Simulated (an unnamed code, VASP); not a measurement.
Two plane-wave programs on NaF

```
CELL_PARAMETERS angstrom
0.00000 2.25178 2.25178
2.25178 0.00000 2.25178
2.25178 2.25178 0.00000
ATOMIC_POSITIONS crystal
Na 0.00000 0.00000 0.00000
F 0.50000 0.50000 0.50000
```

Alike in both runs: functional LDA; k mesh 16 × 16 × 16; occupations fermi-dirac, width 0.08 eV; no spin polarisation.

The unnamed code relaxed the structure, and its values are those at the end. VASP's run is a single point on that final structure, the one shown.

|  | VASP | unnamed code |
| --- | --- | --- |
| version | VASP 6.6.1 | unnamed code |
| potentials or method | VASP PAW LDA potentials, release 64 (Na_pv, F) | PAW with the unnamed code's default frozen-core files, scalar-relativistic |
| plane-wave cutoff (eV) | 600 | 420 |
| valence electrons in the cell | 14 | 16 |

```tsv
	VASP	unnamed code	unnamed code less VASP
gap on the k mesh at the Fermi level (eV)	6.43	6.46	+0.021
pressure (GPa)	-0.2	0.0	+0.15
```

LDA's correlation is that of Perdew and Zunger in VASP and of Perdew and Wang (1992) in the unnamed code. VASP's potentials hold 14 valence electrons a cell and the unnamed code's 16, so a difference there can come from the potentials and not from the codes.

Run times:

- unnamed code: 15 s of wall time on 1 thread of an Arm Neoverse V1, started by `dft run input.yaml --threads 1 --pin off --max-ram 2560MiB --backend cpu --events-out ev --progress --plain --runs-dir out`.

Each time is that of a single run on a shared host, so it is rough. The unnamed code's time covers its whole relaxation, of 7 steps. The unnamed code was a development build. These times show the scale of the cost.
